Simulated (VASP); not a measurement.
# Hf (P6_3/mmc) in VASP: a series of runs

Aim: see how the results for Hf move with the level of theory and the settings. Levels: PBEsol+D3(BJ), PBE. Tasks: electric field gradients, vibrations by perturbation theory.

Everything below comes from runs of VASP 6.6.1. Logs are shortened: lines on timing, memory, paths and dates and some standing lists are left out, and cuts for length are marked.

## Step 1: The cell of the first run

Symmetry: P6_3/mmc, No. 194, hexagonal system. Conventional cell: a = 3.197 Å, b = 3.197 Å, c = 5.058 Å, α = 90.00°, β = 90.00°, γ = 120.00°. Hf (site symmetry -6m2) has 12 Hf at 3.13 to 3.20 Å within 4.1 Å.

## Step 2: Electric field gradients, PBEsol+D3(BJ)

INCAR reads:

```
PREC = Accurate
ENCUT = 400
EDIFF = 1E-8
ISMEAR = -1
SIGMA = 0.1
LREAL = False
LASPH = True
NELM = 120
ALGO = Normal
ISIF = 2
LWAVE = False
LCHARG = False
GGA = PS
IVDW = 12
LEFG = True
NBANDS = 17
GGA_COMPAT = False
```

KPOINTS reads:

```
regular mesh
0
Gamma
  10 10 5
```

POSCAR reads:

```
Hf
1.0
    3.1967000000      0.0000000000      0.0000000000
   -1.5983500000      2.7684234083      0.0000000000
    0.0000000000      0.0000000000      5.0578000000
Hf
2
Direct
    0.6666666667      0.3333333333      0.7500000000
    0.3333333333      0.6666666667      0.2500000000
```

Potentials or basis: VASP PAW PBE potentials, release 64 (Hf_pv).

The run is started by

```
cat potpaw_PBE.64/Hf_pv/POTCAR > POTCAR
mpirun -np 1 vasp_std > vasp.out
```

OUTCAR:

```text
PREC = Accurate
   ENCUT = 400
   EDIFF = 1E-8
   ISMEAR = -1
   LREAL = False
   LASPH = True
   NELM = 120
   ISIF = 2
   GGA = PS
   IVDW = 12
 IVDW          = 12

 ion  position               nearest neighbor table
   1  0.667  0.333  0.750-   2 3.13   2 3.13   2 3.13   2 3.13   2 3.13   2 3.13
   2  0.333  0.667  0.250-   1 3.13   1 3.13   1 3.13   1 3.13   1 3.13   1 3.13

  LATTYP: Found a hexagonal cell.
 ALAT       =     3.1967000000
 C/A-ratio  =     1.5821941377

  Lattice vectors:

 A1 = (   3.1967000000,   0.0000000000,   0.0000000000)
 A2 = (  -1.5983500000,   2.7684234083,   0.0000000000)
 A3 = (   0.0000000000,   0.0000000000,   5.0578000000)

Analysis of symmetry for initial positions (statically):
=====================================================================
 Subroutine PRICEL returns:
 Original cell was already a primitive cell.

 Routine SETGRP: Setting up the symmetry group for a
 hexagonal supercell.

 Subroutine GETGRP returns: Found 24 space group operations
 (whereof 12 operations were pure point group operations)
 out of a pool of 24 trial point group operations.

The static configuration has the point symmetry D_3d.
 The point group associated with its full space group is D_6h.

Analysis of symmetry for dynamics (positions and initial velocities):
=====================================================================
 Subroutine PRICEL returns:
 Original cell was already a primitive cell.

 Routine SETGRP: Setting up the symmetry group for a
 hexagonal supercell.

 Subroutine GETGRP returns: Found 24 space group operations
 (whereof 12 operations were pure point group operations)
 out of a pool of 24 trial point group operations.

The dynamic configuration has the point symmetry D_3d.
 The point group associated with its full space group is D_6h.

 Subroutine INISYM returns: Found 24 space group operations
 (whereof 12 operations are pure point group operations),
 and found     1 'primitive' translations

----------------------------------------------------------------------------------------

                                     Primitive cell

  volume of cell :      44.7606
[... 124 lines left out ...]
 NGX is ok and might be reduce to    24

 number of electron      20.0000003 magnetization

 Free energy of the ion-electron system (eV)
  ---------------------------------------------------
  ext. energy  EPLUGINS =         0.00000000
  ---------------------------------------------------
  free energy    TOTEN  =       -21.00745535 eV

  energy without entropy =      -20.95160243  energy(sigma->0) =      -20.97952889

 E-fermi :   4.7327     XC(G=0): -11.3892

 val. band max:        4.7297478151   @ k =   0.1000   0.1000   0.4000
 cond. band min:       4.7410351469   @ k =   0.1000   0.1000   0.2000
 fundamental gap:      0.0112873318
 Fermi energy:         4.7326835817

 k-point     1 :       0.0000    0.0000    0.0000
  band No.  band energies     occupation
      1     -26.2688      2.00000
      2     -25.5233      2.00000
      3     -25.5233      2.00000
      4     -25.3962      2.00000
      5     -25.3945      2.00000
      6     -25.3945      2.00000
[... 457 lines left out ...]
      4     -25.6929      2.00000
      5     -25.5955      2.00000
      6     -25.5257      2.00000
[... 9 lines left out ...]
     16      10.6894      0.00000
     17      11.5045      0.00000

 [... further k-points ...]

------------------------ aborting loop because EDIFF is reached ----------------------------------------

 Edisp (eV)   -1.02478

 E8    (eV) :    -0.7739

  FORCE on cell =-STRESS in cart. coord.  units (eV):
  Direction    XX          YY          ZZ          XY          YZ          ZX
  --------------------------------------------------------------------------------------
  -------------------------------------------------------------------------------------
  Total      -2.19116    -2.19116    -2.23798     0.00000     0.00000    -0.00000
  in kB     -78.43114   -78.43114   -80.10712     0.00000     0.00000    -0.00000
  external pressure =      -78.99 kB  Pullay stress =        0.00 kB

 VOLUME and BASIS-vectors are now :
 -----------------------------------------------------------------------------
  energy-cutoff  :      400.00
  volume of cell :       44.76
      direct lattice vectors                 reciprocal lattice vectors
     3.196700000  0.000000000  0.000000000     0.312822598  0.180608211  0.000000000
    -1.598350000  2.768423408  0.000000000     0.000000000  0.361216423  0.000000000
     0.000000000  0.000000000  5.057800000     0.000000000  0.000000000  0.197714421

 POSITION                                       TOTAL-FORCE (eV/Angst)
 -----------------------------------------------------------------------------------
      1.59835      0.92281      3.79335         0.000000      0.000000      0.000000
     -0.00000      1.84562      1.26445        -0.000000      0.000000      0.000000
 -----------------------------------------------------------------------------------
    total drift:                               -0.000000      0.000000     -0.000000

  FREE ENERGIE OF THE ION-ELECTRON SYSTEM (eV)
  ---------------------------------------------------
  free  energy   TOTEN  =       -22.0322303820 eV

  energy  without entropy=      -21.9763774669  energy(sigma->0) =      -22.00430392

 Electric field gradients (V/A^2)
---------------------------------------------------------------------
 ion       V_xx      V_yy      V_zz      V_xy      V_xz      V_yz
---------------------------------------------------------------------
   1     -41.113   -41.112    82.225     0.000    -0.000     0.000
   2     -41.113   -41.112    82.225     0.000     0.000    -0.000
---------------------------------------------------------------------

 Electric field gradients after diagonalization (V/A^2)
 (convention: |V_zz| > |V_xx| > |V_yy|)
----------------------------------------------------------------------
 ion       V_xx      V_yy      V_zz     asymmetry (V_yy - V_xx)/ V_zz
----------------------------------------------------------------------
   1     -41.113   -41.112    82.225       0.000
   2     -41.113   -41.112    82.225       0.000
----------------------------------------------------------------------

           NMR quadrupolar parameters

 Cq : quadrupolar parameter    Cq=e*Q*V_zz/h
 eta: asymmetry parameters     (V_yy - V_xx)/ V_zz
 Q  : nuclear electric quadrupole moment in mb (millibarn)
----------------------------------------------------------------------
 ion       Cq(MHz)       eta       Q (mb)
----------------------------------------------------------------------
   1       0.199       0.000       1.000
   2       0.199       0.000       1.000
----------------------------------------------------------------------
```

Run time: 33 s. Hardware: 1 thread of AMD EPYC 7R43 (Zen 3), shared host; peak memory 0.12 GiB.

What came out:

| Quantity | Value |
| --- | --- |
| Free energy | -22.0322 eV |
| Pressure | -7.9 GPa |
| Band gap on the k mesh | zero (bands 10 and 11 overlap by 1.49 eV) |
| Largest electric field gradient by atom | Hf +82.2 V/Å² |
| Dispersion energy per atom | -0.512 eV |

Electric field gradients, principal values (V/Å²):
| atom | least | middle | greatest (by size) |
| --- | --- | --- | --- |
| 1 Hf | -41.112 | -41.113 | 82.225 |
| 2 Hf | -41.112 | -41.113 | 82.225 |

Caveat: three body term missing; the cell stands under tension; without QUAD_EFG the Cq values of the log hold for a quadrupole moment of 1 mb, not for the nuclei; the PAW data sets were made with another functional, which shifts forces and pressure a little; spin-orbit coupling is left out, which moves the levels of the heavy elements.

## Step 3: Vibrations by perturbation theory, PBE, collinear spin

INCAR reads:

```
  PREC = Accurate
  ENCUT = 520
  EDIFF = 1E-8
  ISMEAR = 1
  SIGMA = 0.05
  LREAL = F
  LASPH = T
  NELM = 150
  ALGO = Fast
  ISIF = 2
  LWAVE = F
  LCHARG = F
  ISPIN = 2
  MAGMOM = 0.5 -0.5
  LORBIT = 11
  LMAXMIX = 4
  GGA = PE
  IBRION = 8
  NSW = 1
```

KPOINTS is that of step 2.

POSCAR is that of step 2.

Potentials or basis: VASP PAW PBE potentials, release 64 (Hf_pv).

The run is started by

```
cat potpaw_PBE.64/Hf_pv/POTCAR > POTCAR
mpirun -np 1 vasp_std > vasp.out
```

OUTCAR:

```text
PREC = Accurate
   ENCUT = 520
   EDIFF = 1E-8
   ISMEAR = 1
   LREAL = F
   LASPH = T
   NELM = 150
   ISIF = 2
   ISPIN = 2
   LORBIT = 11
   GGA = PE
   IBRION = 8
   NSW = 1

 ion  position               nearest neighbor table
   1  0.667  0.333  0.750-   2 3.13   2 3.13   2 3.13   2 3.13   2 3.13   2 3.13
   2  0.333  0.667  0.250-   1 3.13   1 3.13   1 3.13   1 3.13   1 3.13   1 3.13

  LATTYP: Found a hexagonal cell.
 ALAT       =     3.1967000000
[... 1133 lines left out ...]
   5 f  =    0.000000 THz     0.000000 2PiTHz    0.000000 cm-1     0.000000 meV
             X         Y         Z           dx          dy          dz
      1.598350  0.922808  3.793350     0.000000    0.000000    0.707107
     -0.000000  1.845616  1.264450     0.000000    0.000000    0.707107

   6 f/i=    0.000000 THz     0.000000 2PiTHz    0.000001 cm-1     0.000000 meV
             X         Y         Z           dx          dy          dz
      1.598350  0.922808  3.793350     0.130990    0.694868    0.000000
     -0.000000  1.845616  1.264450     0.130990    0.694868    0.000000

--------------------------------------------------------------------------------------------------------

 ELASTIC MODULI CONTR FROM IONIC RELAXATION (kBar)
 Direction    XX          YY          ZZ          XY          YZ          ZX
 --------------------------------------------------------------------------------
 XX        -105.1858    105.1858      0.0000      0.0000      0.0000      0.0000
 YY         105.1858   -105.1858     -0.0000     -0.0000      0.0000      0.0000
 ZZ           0.0000     -0.0000     -0.0000     -0.0000      0.0000      0.0000
 XY           0.0000     -0.0000     -0.0000   -105.1858      0.0000      0.0000
 YZ           0.0000      0.0000      0.0000      0.0000      0.0000      0.0000
 ZX           0.0000      0.0000      0.0000      0.0000      0.0000      0.0000
 --------------------------------------------------------------------------------

 total charge

# of ion       s       p       d       tot
------------------------------------------
    1        0.393   6.385   1.548   8.326
    2        0.393   6.385   1.548   8.326
--------------------------------------------------
tot          0.786  12.770   3.095  16.651

 magnetization (x)

# of ion       s       p       d       tot
------------------------------------------
    1        0.000   0.000   0.000   0.000
    2       -0.000  -0.000  -0.000  -0.000
--------------------------------------------------
tot          0.000   0.000   0.000   0.000
```

stdout:

```text
POSCAR found type information on POSCAR Hf
 POSCAR found :  1 types and       2 ions
 scaLAPACK will be used
 LDA part: xc-table for (Slater+PW92), standard interpolation
 POSCAR, INCAR and KPOINTS ok, starting setup
 FFT: planning ... GRIDC
 FFT: planning ... GRID_SOFT
 FFT: planning ... GRID
 WAVECAR not read
 entering main loop
 Linear response reoptimize wavefunctions to high precision
 Linear response DOF=           2
 Linear response progress:
 first order change of Fermi-energy  -0.15735E-04
 force on displaced ion       1 direction 1 :  -2.305   0.000   0.000
 Linear response progress:
 first order change of Fermi-energy  -0.20050E-03
 force on displaced ion       1 direction 3 :   0.000  -0.000  -3.448
 Linear response finished
```

Wall time 4.5 min (1 thread of Intel Xeon 6975P-C (Granite Rapids), shared host); peak memory 0.46 GiB.

What came out:

| Property | Result |
| --- | --- |
| Net moment | 0.00 μB per cell |
| Valence electrons inside the program's atomic spheres | Hf 8.33 |
| Highest phonon frequency at Γ | 103 cm⁻¹ |

Phonon frequencies in cm⁻¹ (negative: imaginary):
```
              q point      frequencies
(0.000, 0.000, 0.000)  0 0 0 84 84 103
```

Caveat: spin-orbit coupling is left out, which moves the levels of the heavy elements.
